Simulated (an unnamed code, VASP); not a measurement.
# Two plane-wave programs on ScSb2P3

```
Sc Sb P
1.0
     3.50638    0.00000    0.00000
     0.00000    3.50638    0.00000
     0.00000    0.00000   10.97079
Sc Sb P
1 2 3
Direct
  0.00000 0.00000 0.00000
  0.50000 0.50000 0.24933
  0.50000 0.50000 0.75067
  0.00000 0.50000 0.50000
  0.50000 0.00000 0.50000
  0.50000 0.50000 0.00000
```

Alike in both runs: functional PBE; k mesh 10 × 10 × 4; occupations gaussian, width 0.1 eV; no spin polarisation.

The unnamed code relaxed the structure, and its values are those at the end. VASP's run is a single point on that final structure, the one shown.

|  | VASP | unnamed code |
| --- | --- | --- |
| version | VASP 6.6.1 | unnamed code |
| potentials or method | VASP PAW PBE potentials, release 64 (Sc_sv, Sb, P) | scalar-relativistic, plane waves, PAW |
| plane-wave cutoff (eV) | 520 | 420 |
| valence electrons in the cell | 36 | 56 |

```csv
,VASP,unnamed code,unnamed code less VASP
gap on the k mesh at the Fermi level (eV),none,none,-
pressure (GPa),0.0,0.0,+0.03
rms of the force components (eV/Å),0.003,0.001,-0.0022
```

A gap of «none» marks a metal or a gap that the smearing closes. The functional is the same, so the differences come from potentials, cutoffs and numerics. VASP's potentials hold 36 valence electrons a cell and the unnamed code's 56, so a difference there can come from the potentials and not from the codes.

Spin-orbit coupling is off throughout.

Cost of the runs:

- unnamed code: 71 s of wall time on 1 thread of an AMD EPYC 7R43 (Zen 3), started by `dft run input.yaml --threads 1 --pin off --max-ram 2560MiB --backend cpu --events-out ev --progress --plain --runs-dir out`.

Each time is that of a single run on a shared host, so it is rough. The unnamed code's time covers its whole relaxation, of 6 steps. The unnamed code was a development build.
